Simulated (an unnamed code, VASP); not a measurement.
**Two plane-wave programs on KAs3**

The input INCAR:

```
ALGO = Normal
EDIFF = 1E-6
ENCUT = 520
GGA = PE
ISIF = 2
ISMEAR = 0
LASPH = True
LCHARG = False
LREAL = False
LWAVE = False
NBANDS = 20
NELM = 80
PREC = Accurate
SIGMA = 0.1
```

Contents of KPOINTS:

```
k-points
0
Gamma
  6 6 6
```

Contents of POSCAR:

```
KAs3
1.0
   -2.2328247361      2.2328247361      4.9876085014
    2.2328247361     -2.2328247361      4.9876085014
    2.2328247361      2.2328247361     -4.9876085014
K As
1 3
Direct
    0.0000000000      0.0000000000      0.0000000000
    0.5000000000      0.5000000000      0.0000000000
    0.2500000000      0.7500000000      0.5000000000
    0.7500000000      0.2500000000      0.5000000000
```

Input for the unnamed code:

```yaml
crystal:
  lattice:
    - [-2.2328247361, 2.2328247361, 4.9876085014]
    - [2.2328247361, -2.2328247361, 4.9876085014]
    - [2.2328247361, 2.2328247361, -4.9876085014]
  atoms:
    - { symbol: K, position: [0.0, 0.0, 0.0] }
    - { symbol: As, position: [0.5, 0.5, 0.0] }
    - { symbol: As, position: [0.25, 0.75, 0.5] }
    - { symbol: As, position: [0.75, 0.25, 0.5] }
basis:
  ecutwfc: 420
kpoints:
  mp_grid: { grid: [6, 6, 6] }
hamiltonian:
  xc: pbe
scf:
  occupations: { method: gaussian, width: 0.1 }
  lower_state_search: "off"
output:
  forces: true
  stress: true
  eigenvalues: true
```

Alike in both runs: task single point; functional PBE; k mesh 6 × 6 × 6; occupations gaussian, width 0.1 eV; no spin polarisation.

|  | VASP | unnamed code |
| --- | --- | --- |
| version | VASP 6.6.1 | unnamed code |
| potentials or method | VASP PAW PBE potentials, release 64 (K_sv, As) | scalar-relativistic, plane waves, PAW |
| plane-wave cutoff (eV) | 520 | 420 |
| valence electrons in the cell | 24 | 54 |

```tsv
	VASP	unnamed code	unnamed code less VASP
gap on the k mesh at the Fermi level (eV)	none	none	-
pressure (GPa)	-3.3	-3.3	-0.07
traceless stress, the component that is largest in VASP (GPa)	-2.04	-2.03	+0.008
```

A gap of «none» marks a metal or a gap that the smearing closes. VASP's potentials hold 24 valence electrons a cell and the unnamed code's 54, so a difference there can come from the potentials and not from the codes.

Run times:

- unnamed code: 5.9 s of wall time on 1 thread of an Arm Neoverse V1, started by `dft run input.yaml --threads 1 --pin off --max-ram 2560MiB --backend cpu --events-out ev --progress --plain --runs-dir out`.

Each run was timed once on a shared host, so it is rough. A run may also have computed things that aren't shown. The unnamed code was a development build. These times show the scale of the cost.
